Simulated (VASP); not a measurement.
Input of a VASP 6.6.1 run:

Contents of INCAR:

```
  ALGO = Normal
  EDIFF = 1E-7
  EDIFFG = -0.01
  ENCUT = 500
  GGA = PE
  GGA_COMPAT = F
  IBRION = 2
  ISIF = 3
  ISMEAR = 0
  KPAR = 4
  LASPH = T
  LCHARG = F
  LREAL = F
  LWAVE = F
  NELM = 120
  NELMIN = 4
  NSW = 100
  PREC = Accurate
  SIGMA = 0.1
```

File KPOINTS:

```
k-points
0
Gamma
  10 10 4
```

POSCAR

```
Ge
1.0
    2.5618082493     -3.2976552033      0.0000000000
    2.5618082493      3.2976552033      0.0000000000
    0.0000000000      0.0000000000     10.1272030333
Ge
8
Direct
    0.8086072778      0.6913943816      0.8750002169
    0.3086056184      0.1913927222      0.1249997831
    0.8086056184      0.6913927222      0.3750002169
    0.3086072778      0.1913943816      0.6249997831
    0.1913943816      0.3086072778      0.3750002169
    0.6913927222      0.8086056184      0.6249997831
    0.1913927222      0.3086056184      0.8750002169
    0.6913943816      0.8086072778      0.1249997831
```

Potentials or basis: VASP PAW PBE potentials, release 64 (Ge_d).

The run is started by

```console
$ cat potpaw_PBE.64/Ge_d/POTCAR > POTCAR
$ mpirun -np 4 vasp_std > vasp.out
```

Problem. Predict the space group after relaxing (to 0.1 Å).

Solution. I4/mmm (No. 139).

Problem. Estimate the relaxed cell.

Solution. a = 4.170 Å, b = 4.170 Å, c = 10.130 Å, α = 90.00°, β = 90.00°, γ = 104.33°.

Forces on the atoms (eV/Å):
```
Ge   0.000  0.008  0.000
Ge   0.000  0.008  0.000
Ge   0.000  0.008  0.000
Ge   0.000  0.008  0.000
Ge   0.000 -0.008  0.000
Ge   0.000 -0.008  0.000
Ge   0.000 -0.008  0.000
Ge   0.000 -0.008  0.000
```

Cost: the PBE cell relaxation behind this (8 atoms in its input) needed 8.7 min of wall time on 4 MPI ranks of AMD EPYC 9755. The host was shared with other jobs, which can slow a run.
